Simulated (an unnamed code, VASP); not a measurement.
# One calculation of ZnS, two programs

```xyz
8
Lattice="-3.8467 0.0000 0.0000 -1.9234 -3.3314 0.0000 0.0000 0.0000 12.5902" Properties=species:S:1:pos:R:3 pbc="T T T"
Zn    0.0000    0.0000    0.0006
Zn    0.0000    0.0000    6.2957
Zn   -1.9234   -1.1105    3.1479
Zn   -3.8467   -2.2209    9.4430
S     0.0000    0.0000    2.3580
S    -1.9234   -3.3314    8.6531
S    -1.9234   -1.1105    5.5099
S    -3.8467   -2.2209   11.8050
```

Alike in both runs: task single point; functional PBE; k mesh 8 × 8 × 2; occupations gaussian, width 0.05 eV; no spin polarisation.

|  | VASP | unnamed code |
| --- | --- | --- |
| version | VASP 6.6.1 | unnamed code |
| potentials or method | VASP PAW PBE potentials, release 64 (Zn, S) | scalar-relativistic, plane waves, PAW |
| plane-wave cutoff (eV) | 520 | 420 |
| valence electrons in the cell | 72 | 72 |

VASP gave:

* gap on the k mesh at the Fermi level (eV): 2.05
* least direct gap on the mesh (eV): 2.05
* pressure (GPa): 0.2

Problem. Estimate the unnamed code's values.

Solution. gap on the k mesh at the Fermi level (eV): 2.05; least direct gap on the mesh (eV): 2.05; pressure (GPa): 0.0.

Run times:

|  | VASP | unnamed code |
| --- | --- | --- |
| wall time | not given | 8.2 s |
| run on | 1 core | 2 threads |
| processor | Intel Xeon Platinum 8259CL (Skylake/Cascade Lake) | Intel Xeon Platinum 8259CL (Skylake/Cascade Lake) |
| launch command | `mpirun -np 1 vasp_std > vasp.out` | `dft run input.yaml --threads 2 --pin off --max-ram 5120MiB --backend cpu --events-out ev --progress --plain --runs-dir out` |

Each run was timed once on a shared host, so it is rough. A time includes anything else that the run computed. The unnamed code was a development build. These times show the scale of the cost.
